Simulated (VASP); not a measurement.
# Sr2YTlO6 (I4/m) in VASP: single point with r2SCAN

Aim: the single point of Sr2YTlO6 with r2SCAN.

Program: VASP 6.6.1. These are calculated values, not measurements. Logs are shortened: lines on timing, memory, paths and dates and some standing lists are left out, and cuts for length are marked.

### 1 The cell of the first run

The structure is tetragonal, space group I4/m (No. 87). The conventional cell has a = 5.938 Å, b = 5.938 Å, c = 8.448 Å, α = 90.00°, β = 90.00°, γ = 90.00°. O (site symmetry 4) has 1 Y at 2.05 Å and 1 Tl at 2.17 Å within 2.7 Å. O (site symmetry m) has 1 Y at 2.06 Å and 1 Tl at 2.16 Å within 2.7 Å. Within 2.9 Å of Tl (site symmetry 4/m) lie 6 O at 2.16 to 2.17 Å. Y (site symmetry 4/m) has 6 O at 2.05 to 2.06 Å within 2.7 Å. Within 3.7 Å of Sr (site symmetry -4) lie 12 O at 2.83 to 3.13 Å and 4 Tl at 3.64 Å and 4 Y at 3.64 Å.

### 2 Single point, r2SCAN

File POSCAR:

```
Sr2YTlO6
1.0
    0.0000000000      5.9379850000      0.0000000000
    5.9379850000      0.0000000000      0.0000000000
    2.9689930000      2.9689930000     -4.2242040000
O Tl Y Sr
6 1 1 2
Direct
    0.2426000000      0.2426000000      0.5148000000
    0.7574000000      0.7574000000      0.4852000000
    0.2187000000      0.2689000000      0.0000000000
    0.2689000000      0.7813000000      0.0000000000
    0.7813000000      0.7311000000      0.0000000000
    0.7311000000      0.2187000000      0.0000000000
    0.5000000000      0.5000000000      0.0000000000
    0.0000000000      0.0000000000      0.0000000000
    0.7500000000      0.2500000000      0.5000000000
    0.2500000000      0.7500000000      0.5000000000
```

File INCAR.step1:

```
SYSTEM = Sr2YTlO6
  ALGO = Normal
  EDIFF = 1E-4
  ENCUT = 520
  GGA = PE
  ISMEAR = -1
  LASPH = .True.
  LCHARG = .False.
  LREAL = .False.
  LWAVE = .True.
  NBANDS = 51
  NELM = 100
  PREC = Accurate
  SIGMA = 0.1
```

File INCAR.step2:

```
SYSTEM = Sr2YTlO6
  ALGO = Normal
  EDIFF = 1E-7
  ENCUT = 520
  ISIF = 2
  ISMEAR = -1
  ISTART = 1
  LASPH = .True.
  LCHARG = .False.
  LMIXTAU = .True.
  LREAL = .False.
  LWAVE = .False.
  METAGGA = R2SCAN
  NBANDS = 51
  NELM = 100
  PREC = Accurate
  SIGMA = 0.1
```

File KPOINTS:

```
k-points
0
Gamma
  6 6 6
  0 0 0
```

Potentials or basis: VASP PAW PBE potentials, release 64 (O, Tl_d, Y_sv, Sr_sv).

Command:

```
cat potpaw_PBE.64/O/POTCAR potpaw_PBE.64/Tl_d/POTCAR potpaw_PBE.64/Y_sv/POTCAR potpaw_PBE.64/Sr_sv/POTCAR > POTCAR
cp INCAR.step1 INCAR
mpirun -np 1 vasp_std > vasp.out
cp INCAR.step2 INCAR
mpirun -np 1 vasp_std > vasp.out
```

OUTCAR:

```text
SYSTEM = Sr2YTlO6
   EDIFF = 1E-7
   ENCUT = 520
   ISIF = 2
   ISMEAR = -1
   ISTART = 1
   LASPH = .True.
   LREAL = .False.
   METAGGA = R2SCAN
   NELM = 100
   PREC = Accurate

 ion  position               nearest neighbor table
   1  0.243  0.243  0.515-   8 2.05   7 2.17   9 2.97  10 2.97  10 2.97   9 2.97
   2  0.757  0.757  0.485-   8 2.05   7 2.17   9 2.97  10 2.97   9 2.97  10 2.97
   3  0.219  0.269  0.000-   8 2.06   7 2.16  10 2.83   9 2.83   9 3.13  10 3.13
   4  0.269  0.781  0.000-   8 2.06   7 2.16   9 2.83  10 2.83   9 3.13  10 3.13
   5  0.781  0.731  0.000-   8 2.06   7 2.16   9 2.83  10 2.83  10 3.13   9 3.13
   6  0.731  0.219  0.000-   8 2.06   7 2.16  10 2.83   9 2.83  10 3.13   9 3.13
   7  0.500  0.500  0.000-   3 2.16   4 2.16   5 2.16   6 2.16   1 2.17   2 2.17  10 3.64   9 3.64
                            10 3.64   9 3.64   9 3.64  10 3.64  10 3.64   9 3.64   8 4.20   8 4.20
   8  0.000  0.000  0.000-   1 2.05   2 2.05   3 2.06   4 2.06   5 2.06   6 2.06   9 3.64  10 3.64
                             9 3.64  10 3.64   9 3.64  10 3.64   9 3.64  10 3.64   7 4.20   7 4.20
   9  0.750  0.250  0.500-   4 2.83   5 2.83   3 2.83   6 2.83   2 2.97   1 2.97   2 2.97   1 2.97
                             4 3.13   3 3.13   5 3.13   6 3.13   7 3.64   7 3.64   8 3.64   8 3.64
  10  0.250  0.750  0.500-   6 2.83   3 2.83   5 2.83   4 2.83   2 2.97   1 2.97   2 2.97   1 2.97
                             6 3.13   5 3.13   3 3.13   4 3.13   7 3.64   8 3.64   7 3.64   8 3.64

  LATTYP: Found a body centered tetragonal cell.
 ALAT       =     5.9379850000
 C/A-ratio  =     1.4227735503

  Lattice vectors:

 A1 = (  -2.9689930000,   2.9689920000,   4.2242040000)
 A2 = (   2.9689920000,  -2.9689930000,   4.2242040000)
 A3 = (   2.9689930000,   2.9689930000,  -4.2242040000)

Analysis of symmetry for initial positions (statically):
=====================================================================
 Subroutine PRICEL returns:
 Original cell was already a primitive cell.

 Routine SETGRP: Setting up the symmetry group for a
 body centered tetragonal supercell.

 Subroutine GETGRP returns: Found  8 space group operations
 (whereof  8 operations were pure point group operations)
 out of a pool of 16 trial point group operations.

The static configuration has the point symmetry C_4h.

Analysis of symmetry for dynamics (positions and initial velocities):
=====================================================================
 Subroutine PRICEL returns:
 Original cell was already a primitive cell.

 Routine SETGRP: Setting up the symmetry group for a
[... 132 lines left out ...]
   PSTRESS=    0.0 pullay stress
   NELECT =      80.0000    total number of electrons
   NUPDOWN=      -1.0000    fix difference up-down
   EMIN   =  10.00;   EMAX   =-10.00  energy-range for DOS
   EFERMI =   0.00;   METHOD = LEGACY
   ISMEAR =    -1;   SIGMA  =   0.10  broadening in eV -4-tet -1-fermi 0-gaus
   EFERMI_NEDOS =   21; number of points for ismear=-14 and -15
   IALGO  =     38    algorithm
   IMIX   =      4    mixing-type and parameters
     AMIX     =   0.40;   BMIX     =  1.00
     AMIX_MAG =   1.60;   BMIX_MAG =  1.00
  volume/ion in A,a.u.               =      14.89       100.51
  Fermi-wavevector in a.u.,A,eV,Ry     =   1.330752  2.514757 24.094570  1.770901
  Thomas-Fermi vector in A             =   2.459815
   LORBIT       =      0    0 simple, 1 ext, 2 COOP (PROOUT), +10 PAW based schemes
   METAGGA = R2SCAN    functional components
   LHFCALC =     F    Hartree Fock is set to
   AEXX    =    0.0000 exact exchange contribution
   IVDW    =     0    specifies the selected vdW correction
   LEPSILON=     F    determine dielectric tensor
   LRPA    =     F    only Hartree local field effects (RPA)
 non-spin polarized calculation
  energy-cutoff  :      520.00
  volume of cell :      148.94
 maximum number of plane-waves:      4032
 NGX is ok and might be reduce to    48

 number of electron      80.0000009 magnetization

 Free energy of the ion-electron system (eV)
  ---------------------------------------------------
  ext. energy  EPLUGINS =         0.00000000
  ---------------------------------------------------
  free energy    TOTEN  =      -160.44142585 eV

  energy without entropy =     -160.31735058  energy(sigma->0) =     -160.37938822

 E-fermi :   2.1846     XC(G=0): -10.9919

 val. band max:        2.1805981485   @ k =  -0.1667  -0.3333   0.0000
 cond. band min:       2.1875953244   @ k =   0.0000   0.0000   0.1667
 fundamental gap:      0.0069971759
 Fermi energy:         2.1845659609

 k-point     1 :       0.0000    0.0000    0.0000
  band No.  band energies     occupation
      1     -37.4298      2.00000
      2     -32.3958      2.00000
      3     -32.3767      2.00000
      4     -18.3807      2.00000
      5     -18.3317      2.00000
      6     -18.3317      2.00000
[... 1285 lines left out ...]
     50      10.4640      0.00000
     51      10.5629      0.00000

 [... further k-points ...]

------------------------ aborting loop because EDIFF is reached ----------------------------------------

  FORCE on cell =-STRESS in cart. coord.  units (eV):
  Direction    XX          YY          ZZ          XY          YZ          ZX
  --------------------------------------------------------------------------------------
  -------------------------------------------------------------------------------------
  Total        5.0014052      5.0014052      4.8539722     -0.0000101     -0.0000006     -0.0000006
  in kB       53.7996622     53.7996622     52.2137384     -0.0001082     -0.0000062     -0.0000062
  external PRESSURE =      53.2710209 kB  Pullay stress =       0.0000000 kB

 VOLUME and BASIS-vectors are now :
 -----------------------------------------------------------------------------
  energy-cutoff  :      520.00
  volume of cell :      148.94
      direct lattice vectors                 reciprocal lattice vectors
     0.000000000  5.937985000  0.000000000     0.000000000  0.168407296  0.118365516
     5.937985000  0.000000000  0.000000000     0.168407296  0.000000000  0.118365516
     2.968993000  2.968993000 -4.224204000     0.000000000  0.000000000 -0.236730991

 POSITION                                       TOTAL-FORCE (eV/Angst)
 -----------------------------------------------------------------------------------
      2.96899      2.96899     -2.17462        -0.000000     -0.000000      2.445202
      5.93799      5.93799     -2.04958         0.000000      0.000000     -2.445202
      1.59672      1.29864      0.00000         1.941776      1.301924      0.000000
      4.63935      1.59672      0.00000        -1.301924      1.941776      0.000000
      4.34126      4.63935      0.00000        -1.941776     -1.301924      0.000000
      1.29864      4.34126      0.00000         1.301924     -1.941776     -0.000000
      2.96899      2.96899      0.00000         0.000000     -0.000000      0.000000
      0.00000      0.00000      0.00000         0.000000     -0.000000      0.000000
      2.96899      5.93799     -2.11210         0.000000     -0.000000      0.000000
      5.93799      2.96899     -2.11210         0.000000     -0.000000     -0.000000
 -----------------------------------------------------------------------------------
    total drift:                                0.000000      0.000000     -0.000000

  FREE ENERGIE OF THE ION-ELECTRON SYSTEM (eV)
  ---------------------------------------------------
  free  energy   TOTEN  =      -160.4414258523 eV

  energy  without entropy=     -160.3173505800  energy(sigma->0) =     -160.37938822
```

OUTCAR.step1:

```text
SYSTEM = Sr2YTlO6
   EDIFF = 1E-4
   ENCUT = 520
   GGA = PE
   ISMEAR = -1
   LASPH = .True.
   LREAL = .False.
   NELM = 100
[... 1551 lines left out ...]
      0.00000      0.00000      0.00000         0.000000      0.000000     -0.000000
      2.96899      5.93799     -2.11210         0.000000      0.000000     -0.000000
      5.93799      2.96899     -2.11210        -0.000000      0.000000     -0.000000
 -----------------------------------------------------------------------------------
    total drift:                                0.000000      0.000000     -0.000000

  FREE ENERGIE OF THE ION-ELECTRON SYSTEM (eV)
  ---------------------------------------------------
  free  energy   TOTEN  =       -60.4878216918 eV

  energy  without entropy=      -60.3319225106  energy(sigma->0) =      -60.40987210
```

Wall time 21 min (1 thread of Intel Xeon Platinum 8488C (Sapphire Rapids), shared host); peak memory 0.55 GiB.

What came out:

| Property | Result |
| --- | --- |
| Free energy | -160.4414 eV |
| Pressure | 5.3 GPa |
| Largest force | 2.445 eV/Å |
| Band gap on the k mesh | zero (bands 40 and 41 overlap by 0.79 eV) |

Forces in eV/Å, atoms in the order of the input:
```
O    0.000  0.000  2.445
O    0.000  0.000 -2.445
O    1.942  1.302  0.000
O   -1.302  1.942  0.000
O   -1.942 -1.302  0.000
O    1.302 -1.942  0.000
Tl   0.000  0.000  0.000
Y    0.000  0.000  0.000
Sr   0.000  0.000  0.000
Sr   0.000  0.000  0.000
```

Levels at points of the mesh, in eV from the Fermi level:
| k point | band 37 | band 38 | band 39 | band 40 | band 41 | band 42 | band 43 | band 44 |
| --- | --- | --- | --- | --- | --- | --- | --- | --- |
| (0.00, 0.00, 0.00) | -0.68 | -0.68 | -0.27 | -0.18 | -0.18 | 4.23 | 5.59 | 5.90 |
| (0.50, 0.00, 0.00) | -0.74 | -0.70 | -0.59 | 0.54 | 0.55 | 5.67 | 6.66 | 6.78 |
| (0.50, 0.50, 0.00) | -0.95 | -0.83 | -0.80 | -0.60 | -0.22 | 4.51 | 6.89 | 7.29 |
| (0.00, 0.00, 0.50) | -0.94 | -0.89 | -0.78 | -0.78 | -0.25 | 4.55 | 6.78 | 6.90 |

Caveat: the cell stands under pressure; the PAW data sets were made with another functional, which shifts forces and pressure a little; spin-orbit coupling is left out, which moves the levels of the heavy elements.
